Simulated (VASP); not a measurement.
# LiZnCl3 (Pm-3m) in VASP: notebook

Runs on LiZnCl3. Level: PBE. Tasks: single point.

Program: VASP 6.6.1. These are calculated values, not measurements. Logs are shortened: lines on timing, memory, paths and dates and some standing lists are left out, and cuts for length are marked.

## (1) The cell of the first run

It takes space group Pm-3m (No. 221, cubic). Conventional cell: a = 4.986 Å, b = 4.986 Å, c = 4.986 Å, α = 90.00°, β = 90.00°, γ = 90.00°. Within 4.6 Å of Li (site symmetry m-3m) lie 12 Cl at 3.53 Å and 8 Zn at 4.32 Å. Within 3.3 Å of Zn (site symmetry m-3m) lie 6 Cl at 2.49 Å. Within 3.3 Å of Cl (site symmetry 4/mmm) lie 2 Zn at 2.49 Å.

## (2) Single point, PBE (24.79 Å³/atom)

File INCAR:

```
PREC = Accurate
ENCUT = 520
EDIFF = 1E-6
ISMEAR = 0
SIGMA = 0.02
LREAL = F
LASPH = T
NELM = 100
ALGO = Normal
ISIF = 2
LWAVE = F
LCHARG = F
GGA = PE
NBANDS = 26
```

File KPOINTS:

```
Automatic mesh
0
Gamma
  6 6 6
```

File POSCAR:

```
LiZnCl3
1.0
    4.9859296347      0.0000000000      0.0000000000
    0.0000000000      4.9859296347      0.0000000000
    0.0000000000      0.0000000000      4.9859296347
Li Zn Cl
1 1 3
Direct
    0.5000000000      0.5000000000      0.5000000000
    0.0000000000      0.0000000000      0.0000000000
    0.5000000000      0.0000000000      0.0000000000
    0.0000000000      0.5000000000      0.0000000000
    0.0000000000      0.0000000000      0.5000000000
```

Potentials or basis: VASP PAW PBE potentials, release 64 (Li_sv, Zn, Cl).

Launch:

```sh
$ cat potpaw_PBE.64/Li_sv/POTCAR potpaw_PBE.64/Zn/POTCAR potpaw_PBE.64/Cl/POTCAR > POTCAR
$ mpirun -np 1 vasp_std > vasp.out
```

OUTCAR:

```text
PREC = Accurate
   ENCUT = 520
   EDIFF = 1E-6
   ISMEAR = 0
   LREAL = F
   LASPH = T
   NELM = 100
   ISIF = 2
   GGA = PE

 ion  position               nearest neighbor table
   1  0.500  0.500  0.500-
   2  0.000  0.000  0.000-   3 2.49   4 2.49   5 2.49   5 2.49   4 2.49   3 2.49
   3  0.500  0.000  0.000-   2 2.49   2 2.49
   4  0.000  0.500  0.000-   2 2.49   2 2.49
   5  0.000  0.000  0.500-   2 2.49   2 2.49

  LATTYP: Found a simple cubic cell.
 ALAT       =     4.9859296347

  Lattice vectors:

 A1 = (   4.9859296347,   0.0000000000,   0.0000000000)
 A2 = (   0.0000000000,   4.9859296347,   0.0000000000)
 A3 = (   0.0000000000,   0.0000000000,   4.9859296347)

Analysis of symmetry for initial positions (statically):
=====================================================================
 Subroutine PRICEL returns:
 Original cell was already a primitive cell.

 Routine SETGRP: Setting up the symmetry group for a
 simple cubic supercell.

 Subroutine GETGRP returns: Found 48 space group operations
 (whereof 48 operations were pure point group operations)
 out of a pool of 48 trial point group operations.

The static configuration has the point symmetry O_h .

Analysis of symmetry for dynamics (positions and initial velocities):
=====================================================================
 Subroutine PRICEL returns:
 Original cell was already a primitive cell.

 Routine SETGRP: Setting up the symmetry group for a
 simple cubic supercell.

 Subroutine GETGRP returns: Found 48 space group operations
 (whereof 48 operations were pure point group operations)
 out of a pool of 48 trial point group operations.

The dynamic configuration has the point symmetry O_h .

 Subroutine INISYM returns: Found 48 space group operations
 (whereof 48 operations are pure point group operations),
 and found     1 'primitive' translations

----------------------------------------------------------------------------------------

                                     Primitive cell

  volume of cell :     123.9477

  direct lattice vectors                    reciprocal lattice vectors
[... 83 lines left out ...]
   LNONCOLLINEAR =      F non collinear calculations
   LSORBIT =      F    spin-orbit coupling
   LASPH  =      T    aspherical Exc in radial PAW
   ENCUT  =  520.0 eV  38.22 Ry    6.18 a.u.   9.27  9.27  9.27*2*pi/ulx,y,z
   NELM   =    100;   NELMIN=  2; NELMDL= -5     # of ELM steps
   EDIFF  = 0.1E-05   stopping-criterion for ELM
   LREAL  =      F    real-space projection
   EDIFFG = 0.1E-04   stopping-criterion for IOM
   NSW    =      0    number of steps for IOM
   IBRION =     -1    ionic relax: 0-MD 1-quasi-New 2-CG
   NFREE  =      0    steps in history (QN), initial steepest desc. (CG)
   ISIF   =      2    stress and relaxation
   ISYM   =      2    0-nonsym 1-usesym 2-fastsym
   POTIM  = 0.5000    time-step for ionic-motion
   TEBEG  =    0.0;   TEEND  =   0.0 temperature during run
   PSTRESS=    0.0 pullay stress
   NELECT =      36.0000    total number of electrons
   NUPDOWN=      -1.0000    fix difference up-down
   EMIN   =  10.00;   EMAX   =-10.00  energy-range for DOS
   EFERMI =   0.00;   METHOD = LEGACY
   ISMEAR =     0;   SIGMA  =   0.02  broadening in eV -4-tet -1-fermi 0-gaus
   EFERMI_NEDOS =   21; number of points for ismear=-14 and -15
   IALGO  =     38    algorithm
   IMIX   =      4    mixing-type and parameters
     AMIX     =   0.40;   BMIX     =  1.00
     AMIX_MAG =   1.60;   BMIX_MAG =  1.00
  volume/ion in A,a.u.               =      24.79       167.29
  Fermi-wavevector in a.u.,A,eV,Ry     =   1.084167  2.048779 15.992534  1.175418
  Thomas-Fermi vector in A             =   2.220251
   LORBIT       =      0    0 simple, 1 ext, 2 COOP (PROOUT), +10 PAW based schemes
   GGA     = PE    functional components
   LHFCALC =     F    Hartree Fock is set to
   AEXX    =    0.0000 exact exchange contribution
   IVDW    =     0    specifies the selected vdW correction
   LEPSILON=     F    determine dielectric tensor
   LRPA    =     F    only Hartree local field effects (RPA)
 non-spin polarized calculation
 Gauss-broadening in eV      SIGMA  =   0.02
  energy-cutoff  :      520.00
  volume of cell :      123.95
 maximum number of plane-waves:      3362
 NGX is ok and might be reduce to    40

 number of electron      36.0000024 magnetization

 Free energy of the ion-electron system (eV)
  ---------------------------------------------------
  ext. energy  EPLUGINS =         0.00000000
  ---------------------------------------------------
  free energy    TOTEN  =       -13.99790373 eV

  energy without entropy =      -13.99790373  energy(sigma->0) =      -13.99790373

 E-fermi :  -0.3742     XC(G=0):  -7.8803

 val. band max:       -0.4593653462   @ k =   0.5000   0.5000   0.5000
 cond. band min:       0.9758274310   @ k =   0.0000   0.0000   0.0000
 fundamental gap:      1.4351927773
 Fermi energy:        -0.3741910289

 k-point     1 :       0.0000    0.0000    0.0000
  band No.  band energies     occupation
      1     -46.9783      2.00000
      2     -14.2727      2.00000
      3     -13.3738      2.00000
      4     -13.3738      2.00000
      5      -5.5113      2.00000
      6      -5.5113      2.00000
[... 569 lines left out ...]
     25       7.8861      0.00000
     26       7.8861      0.00000

------------------------ aborting loop because EDIFF is reached ----------------------------------------

  FORCE on cell =-STRESS in cart. coord.  units (eV):
  Direction    XX          YY          ZZ          XY          YZ          ZX
  --------------------------------------------------------------------------------------
  -------------------------------------------------------------------------------------
  Total       -1.4621677     -1.4621677     -1.4621677      0.0000000      0.0000000     -0.0000000
  in kB      -18.9003273    -18.9003273    -18.9003273      0.0000000      0.0000000     -0.0000000
  external PRESSURE =     -18.9003273 kB  Pullay stress =       0.0000000 kB

 VOLUME and BASIS-vectors are now :
 -----------------------------------------------------------------------------
  energy-cutoff  :      520.00
  volume of cell :      123.95
      direct lattice vectors                 reciprocal lattice vectors
     4.985929635  0.000000000  0.000000000     0.200564403  0.000000000  0.000000000
     0.000000000  4.985929635  0.000000000     0.000000000  0.200564403  0.000000000
     0.000000000  0.000000000  4.985929635     0.000000000  0.000000000  0.200564403

 POSITION                                       TOTAL-FORCE (eV/Angst)
 -----------------------------------------------------------------------------------
      2.49296      2.49296      2.49296         0.000000      0.000000      0.000000
      0.00000      0.00000      0.00000         0.000000      0.000000      0.000000
      2.49296      0.00000      0.00000         0.000000      0.000000      0.000000
      0.00000      2.49296      0.00000         0.000000      0.000000      0.000000
      0.00000      0.00000      2.49296         0.000000      0.000000      0.000000
 -----------------------------------------------------------------------------------
    total drift:                                0.000000      0.000000     -0.000000

  FREE ENERGIE OF THE ION-ELECTRON SYSTEM (eV)
  ---------------------------------------------------
  free  energy   TOTEN  =       -13.9979037335 eV

  energy  without entropy=      -13.9979037335  energy(sigma->0) =      -13.99790373
```

Wall time 46 s (1 thread of Intel Xeon 8481C, shared host); peak memory 0.27 GiB.

What came out:

```
Free energy            : -13.9979 eV
Band gap on the k mesh : 1.44 eV (least direct gap 1.98 eV)
```

Caveat: the cutoff is under 1.25 times the usual one of these potentials, so pressure, stress and relaxed cells hold a basis-set (Pulay) error.

## (3) Single point, PBE (24.09 Å³/atom)

This run uses another cell than the first one, of 24.09 Å³/atom.

File INCAR:

```
ALGO = Normal
EDIFF = 1E-6
ENCUT = 520
GGA = PE
ISIF = 2
ISMEAR = 0
LASPH = True
LCHARG = False
LREAL = False
LWAVE = False
NBANDS = 26
NELM = 60
PREC = Accurate
SIGMA = 0.02
```

File KPOINTS:

```
k-points
0
Gamma
  6 6 6
```

Edit POSCAR of step 2 so:

```diff
@@ -2,5 +2,5 @@
 1.0
-    4.9859296347      0.0000000000      0.0000000000
-    0.0000000000      4.9859296347      0.0000000000
-    0.0000000000      0.0000000000      4.9859296347
+    4.9384417051      0.0000000000      0.0000000000
+    0.0000000000      4.9384417051      0.0000000000
+    0.0000000000      0.0000000000      4.9384417051
 Li Zn Cl
```

Potentials or basis: VASP PAW PBE potentials, release 64 (Li_sv, Zn, Cl).

Launch:

```sh
$ cat potpaw_PBE.64/Li_sv/POTCAR potpaw_PBE.64/Zn/POTCAR potpaw_PBE.64/Cl/POTCAR > POTCAR
$ mpirun -np 1 vasp_std > vasp.out
```

It took 30 s on 1 thread of Intel Xeon 8481C, shared host; peak memory 0.27 GiB.

Results (log left out):

```yaml
Free_energy: -14.0289 eV
Band_gap_on_the_k_mesh: 1.53 eV (least direct gap 2.10 eV)
```

Levels at points of the mesh, in eV from the valence-band top:
| k point | band 15 | band 16 | band 17 | band 18 | band 19 | band 20 | band 21 | band 22 |
| --- | --- | --- | --- | --- | --- | --- | --- | --- |
| (0.00, 0.00, 0.00) | -0.77 | -0.57 | -0.57 | -0.57 | 1.53 | 4.09 | 8.42 | 8.42 |
| (0.50, 0.00, 0.00) | -1.08 | -0.97 | -0.62 | -0.62 | 4.42 | 5.92 | 5.94 | 7.85 |
| (0.50, 0.50, 0.00) | -1.03 | -1.03 | -0.09 | -0.01 | 6.24 | 6.36 | 7.05 | 7.16 |
| (0.50, 0.50, 0.50) | -0.08 | 0.00 | 0.00 | 0.00 | 4.87 | 6.55 | 6.55 | 6.55 |

Caveat: the cutoff is under 1.25 times the usual one of these potentials, so pressure, stress and relaxed cells hold a basis-set (Pulay) error.
